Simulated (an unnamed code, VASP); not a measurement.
## One calculation of C, two programs

The input INCAR:

```
SYSTEM = C
PREC = Accurate
ENCUT = 600
EDIFF = 1E-6
ISMEAR = -1
SIGMA = 0.1
LREAL = .FALSE.
LASPH = .TRUE.
NELM = 60
ALGO = Normal
ISIF = 3
LWAVE = .FALSE.
LCHARG = .FALSE.
GGA = CA
IBRION = 2
NSW = 80
EDIFFG = -0.01
```

Contents of KPOINTS:

```
Automatic mesh
0
G
  16 16 16
  0 0 0
```

The input POSCAR:

```
C
1.0
    1.9260827495      0.0000000000      0.0000000000
    0.0000000000      1.9260827495      0.0000000000
    0.0000000000      0.0000000000      1.9260827495
C
1
Direct
    0.0000000000      0.0000000000      0.0000000000
```

Input for the unnamed code:

```yaml
crystal:
  lattice:
    - [1.9260827495, 0.0, 0.0]
    - [0.0, 1.9260827495, 0.0]
    - [0.0, 0.0, 1.9260827495]
  atoms:
    - { symbol: C, position: [0.0, 0.0, 0.0] }
hamiltonian:
  xc: lda
  pseudopotentials:
    kind: paw
    paw:
      C: "pseudopotentials/C.paw"
basis:
  ecutwfc: 420
  fft_grid_basis: typed
kpoints:
  mp_grid: { grid: [16, 16, 16], shift: [0, 0, 0] }
magnetization:
  spin_polarized: false
scf:
  occupations: { method: fermi_dirac, width: 0.1 }
relax:
  max_steps: 60
  f_tol: 0.01
  cell: {}
```

Alike in both runs: task relaxation of cell and atoms; functional LDA; k mesh 16 × 16 × 16; occupations fermi-dirac, width 0.1 eV; no spin polarisation.

|  | VASP | unnamed code |
| --- | --- | --- |
| version | VASP 6.6.1 | unnamed code |
| potentials or method | VASP PAW LDA potentials, release 64 (C), cutoff 600 eV | plane waves (420 eV) with PAW, scalar-relativistic |
| valence electrons in the cell | 4 | 4 |

The unnamed code gave:

- relaxed volume (Å³/atom): 5.31
- relaxed cell length with the largest relative difference (Å): 1.744

Q: What did VASP give for the same quantities?

A: Relaxed volume (Å³/atom): 5.31; relaxed cell length with the largest relative difference (Å): 1.745.

The unnamed code warns that its potentials were made for another functional, while VASP's fit it. LDA's correlation is that of Perdew and Zunger in VASP and of Perdew and Wang (1992) in the unnamed code.

Noted on VASP's run: the volume moved by over 15 %.

Cost of the runs:

- unnamed code: 2.3 s of wall time on 2 threads of an Intel Xeon 6975P-C (Granite Rapids).

Each run was timed once on a shared host, so it is rough. The unnamed code's time covers its whole relaxation, of 8 steps. The unnamed code was a development build.
